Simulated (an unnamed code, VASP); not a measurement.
## NaTi4Pd: VASP beside the unnamed code

```
Na Ti Pd
1.0
     0.00000    3.78396    3.78396
     3.78396    0.00000    3.78396
     3.78396    3.78396    0.00000
Na Ti Pd
1 4 1
Direct
  0.50000 0.50000 0.50000
  0.87706 0.36882 0.87706
  0.87706 0.87706 0.36882
  0.87706 0.87706 0.87706
  0.36882 0.87706 0.87706
  0.25000 0.25000 0.25000
```

Change from the starting cell: species swapped into the DyCdNi4 type (F-43m, No. 216).

Alike in both runs: functional PBE; k mesh 4 × 4 × 4; occupations gaussian, width 0.1 eV; no spin polarisation.

The unnamed code relaxed the structure, and its values are those at the end. VASP's run is a single point on that final structure, the one shown.

|  | VASP | unnamed code |
| --- | --- | --- |
| version | VASP 6.6.1 | unnamed code |
| potentials or method | VASP PAW PBE potentials, release 64 (Na_pv, Ti_sv, Pd) | scalar-relativistic, plane waves, PAW |
| plane-wave cutoff (eV) | 520 | 420 |
| valence electrons in the cell | 65 | 75 |

The unnamed code gave:

- gap on the k mesh at the Fermi level (eV): none
- pressure (GPa): 0.1
- rms of the force components (eV/Å): 0.005

**Question.** Estimate VASP's values.

**Answer.** gap on the k mesh at the Fermi level (eV): none; pressure (GPa): -0.1; rms of the force components (eV/Å): 0.010.

A gap of «none» marks a metal or a gap that the smearing closes. VASP's potentials hold 65 valence electrons a cell and the unnamed code's 75, so a difference there can come from the potentials and not from the codes.

How long it took:

|  | VASP | unnamed code |
| --- | --- | --- |
| wall time | not given | 50 s |
| run on | 1 core | 1 thread |
| processor | Intel Xeon Platinum 8259CL (Skylake/Cascade Lake) | Arm Neoverse N1 |
| launch command | `mpirun -np 1 vasp_std > vasp.out` | `dft run input.yaml --threads 1 --pin off --max-ram 2048MiB --backend cpu --events-out ev --progress --plain --runs-dir out` |

Each time is that of a single run on a shared host, so it is rough. The unnamed code's time covers its whole relaxation, of 7 steps. The unnamed code was a development build.
